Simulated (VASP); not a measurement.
Here is a VASP 6.6.1 calculation.

File INCAR:

```
PREC     = Accurate       # precision mode
ENCUT    = 600            # plane-wave cutoff, eV
EDIFF    = 1E-6           # SCF threshold, eV
ISMEAR   = -1             # smearing method
SIGMA    = 0.08           # smearing width, eV
LREAL    = False          # projectors in reciprocal space
LASPH    = True           # aspherical terms in the spheres
NELM     = 120            # most SCF steps
ALGO     = Normal         # electronic algorithm
ISIF     = 2              # what is computed and relaxed
LWAVE    = False          # write WAVECAR
LCHARG   = True           # write CHGCAR
GGA      = PE             # functional
LELF     = True           # ELF
LVHAR    = True         
NBANDS   = 15             # bands
GGA_COMPAT= False
```

The input KPOINTS:

```
regular mesh
0
Gamma
  17 17 10
```

File POSCAR:

```
Fe
1.0
    2.4098160095      0.0000000000      0.0000000000
   -1.2049080047      2.0869618826      0.0000000000
    0.0000000000      0.0000000000      3.8419344700
Fe
2
Direct
    0.3333333333      0.6666666667      0.2500000000
    0.6666666667      0.3333333333      0.7500000000
```

Potentials or basis: VASP PAW PBE potentials, release 64 (Fe).

Run with:

```sh
$ cat potpaw_PBE.64/Fe/POTCAR > POTCAR
$ mpirun -np 1 vasp_std > vasp.out
```

Task: Predict the pressure.

Result: 17.0 GPa.

Task: Estimate the band gap on the k mesh.

Result: Zero (bands 8 and 9 overlap by 2.00 eV).

Stress tensor (GPa, compression positive):
```
18.28  0.00  0.00
 0.00 18.28  0.00
 0.00  0.00 14.55
```

Caveat: the cell differs from its parent crystal (equal xx and yy strain of -1 %); the cell stands under pressure; the run has no spin polarisation. Spin polarisation is off, so any magnetic state and its effect on volume and gap are missing.

Cost: the PBE single point behind this (2 atoms in its input) took 33 s on one MPI rank of AMD EPYC 9R45 (Zen 5). The host was shared with other jobs, which can slow a run.
